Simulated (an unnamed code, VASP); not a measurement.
**TaMo2Au2 in VASP and in the unnamed code**

The input INCAR:

```
PREC = Accurate ; ENCUT = 520
EDIFF = 1E-7 ; ISMEAR = 0
SIGMA = 0.1 ; LREAL = False
LASPH = True ; NELM = 60
ALGO = Normal ; ISIF = 2
LWAVE = False ; LCHARG = False
GGA = PE ; NBANDS = 38
```

Contents of KPOINTS:

```
regular mesh
0
Gamma
  6 6 4
```

POSCAR

```
TaMo2Au2
1.0
    4.1652751800      0.0000000000      0.0000000000
   -2.0826375900      3.6072341200      0.0000000000
    0.0000000000      0.0000000000      6.8911136400
Ta Mo Au
1 2 2
Direct
    0.0000000000      0.0000000000      0.0000000000
    0.6666666700      0.3333333300      0.3642716700
    0.3333333300      0.6666666700      0.6357283300
    0.6666666700      0.3333333300      0.7269212000
    0.3333333300      0.6666666700      0.2730788000
```

Input for the unnamed code:

```yaml
crystal:
  lattice:
    - [4.16527518, 0.0, 0.0]
    - [-2.08263759, 3.60723412, 0.0]
    - [0.0, 0.0, 6.89111364]
  atoms:
    - { symbol: Ta, position: [0.0, 0.0, 0.0] }
    - { symbol: Mo, position: [0.66666667, 0.33333333, 0.36427167] }
    - { symbol: Mo, position: [0.33333333, 0.66666667, 0.63572833] }
    - { symbol: Au, position: [0.66666667, 0.33333333, 0.7269212] }
    - { symbol: Au, position: [0.33333333, 0.66666667, 0.2730788] }
basis:
  ecutwfc: 420
kpoints:
  mp_grid: { grid: [6, 6, 4] }
hamiltonian:
  xc: pbe
scf:
  occupations: { method: gaussian, width: 0.1 }
  lower_state_search: "off"
output:
  forces: true
  stress: true
  eigenvalues: true
```

Change from the starting cell: species swapped into the LaAl2Ge2 type (P-3m1, No. 164).

Alike in both runs: task single point; functional PBE; k mesh 6 × 6 × 4; occupations gaussian, width 0.1 eV; no spin polarisation.

```csv
,VASP,unnamed code
version,VASP 6.6.1,unnamed code
potentials or method,"VASP PAW PBE potentials, release 64 (Ta_pv, Mo_sv, Au)","scalar-relativistic, plane waves, PAW"
plane-wave cutoff (eV),520,420
valence electrons in the cell,61,79
```

|  | VASP | unnamed code | unnamed code less VASP |
| --- | --- | --- | --- |
| gap on the k mesh at the Fermi level (eV) | none | none | - |
| pressure (GPa) | 3.5 | 3.6 | +0.07 |
| traceless stress, the component that is largest in VASP (GPa) | 0.68 | 0.68 | -0.001 |
| rms of the force components (eV/Å) | 1.569 | 1.566 | -0.0031 |

Atom by atom the forces differ by 0.004 eV/Å (rms over components). A gap of «none» marks a metal or a gap that the smearing closes. The functional is the same, so the differences come from potentials, cutoffs and numerics. VASP's potentials hold 61 valence electrons a cell and the unnamed code's 79, so a difference there can come from the potentials and not from the codes.

Spin-orbit coupling is off throughout.

Cost of the runs:

|  | VASP | unnamed code |
| --- | --- | --- |
| wall time | not given | 11 s |
| run on | 1 core | 1 thread |
| processor | AMD EPYC 9R45 (Zen 5) | Arm Neoverse N1 |
| launch command | `mpirun -np 1 vasp_std > vasp.out` | `dft run input.yaml --threads 1 --pin off --max-ram 2560MiB --backend cpu --events-out ev --progress --plain --runs-dir out` |

Each run was timed once on a host shared with other jobs, which can slow it. A run may also have computed things that aren't shown. The unnamed code was a development build.
